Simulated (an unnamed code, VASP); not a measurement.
## Two plane-wave programs on IrO

The input INCAR:

```
PREC = Accurate
ENCUT = 520
EDIFF = 1E-7
ISMEAR = 0
SIGMA = 0.05
LREAL = F
LASPH = T
NELM = 150
ALGO = Normal
ISIF = 2
LWAVE = F
LCHARG = F
LMAXMIX = 4
LDAU = T
LDAUTYPE = 2
LDAUL = 2 -1
LDAUU = 4 0
LDAUJ = 0 0
LDAUPRINT = 1
GGA = PE
NBANDS = 23
```

The input KPOINTS:

```
regular mesh
0
Gamma
  18 18 8
```

The input POSCAR:

```
IrO
1.0
    3.2230464679      0.0000000000      0.0000000000
   -1.6115232340      2.7912401188      0.0000000000
    0.0000000000      0.0000000000      5.3388651847
Ir O
2 2
Direct
    0.0000000000      0.0000000000      0.0000000000
    0.0000000000      0.0000000000      0.5000000000
    0.3333333333      0.6666666667      0.2500000000
    0.6666666667      0.3333333333      0.7500000000
```

Input for the unnamed code:

```yaml
crystal:
  lattice:
    - [3.2230464679, 0.0, 0.0]
    - [-1.611523234, 2.7912401188, 0.0]
    - [0.0, 0.0, 5.3388651847]
  atoms:
    - { symbol: Ir, position: [0.0, 0.0, 0.0] }
    - { symbol: Ir, position: [0.0, 0.0, 0.5] }
    - { symbol: O, position: [0.3333333333, 0.6666666667, 0.25] }
    - { symbol: O, position: [0.6666666667, 0.3333333333, 0.75] }
basis:
  ecutwfc: 420
kpoints:
  mp_grid: { grid: [18, 18, 8] }
hamiltonian:
  xc: pbe
  hubbard: { sites: [{ species: Ir, l: d, u_eff: 4.0 }] }
scf:
  occupations: { method: gaussian, width: 0.05 }
output:
  forces: true
  stress: true
  eigenvalues: true
```

Alike in both runs: task single point; functional PBE; k mesh 18 × 18 × 8; occupations gaussian, width 0.05 eV; no spin polarisation; Hubbard terms Ir d U = 4.0 eV.

```csv
,VASP,unnamed code
version,VASP 6.6.1,unnamed code
potentials or method,"VASP PAW PBE potentials, release 64 (Ir, O)","scalar-relativistic, plane waves, PAW"
plane-wave cutoff (eV),520,420
valence electrons in the cell,30,46
```

```csv
,VASP,unnamed code,unnamed code less VASP
gap on the k mesh at the Fermi level (eV),none,none,-
pressure (GPa),-0.3,3.8,+4.15
"traceless stress, the component that is largest in VASP (GPa)",6.45,9.40,+2.945
```

The programs project onto different local orbitals, so the same U acts differently, and such runs can settle in different states. A gap of «none» marks a metal or a gap that the smearing closes. VASP's potentials hold 30 valence electrons a cell and the unnamed code's 46, so a difference there can come from the potentials and not from the codes. The unnamed code's warnings: filled band counts differ across k points.

Neither program's run includes spin-orbit coupling.

How long it took:

|  | unnamed code | VASP |
| --- | --- | --- |
| wall time | 12 s | not given |
| run on | 1 thread | 1 core |
| processor | Intel Xeon 6975P-C (Granite Rapids) | Intel Xeon 8259CL |
| launch command | `dft run input.yaml --threads 1 --pin off --max-ram 2560MiB --backend cpu --events-out ev --progress --plain --runs-dir out` | `mpirun -np 1 vasp_std > vasp.out` |

Each time is that of a single run on a shared host, so it is rough. A time includes anything else that the run computed. The unnamed code was a development build.
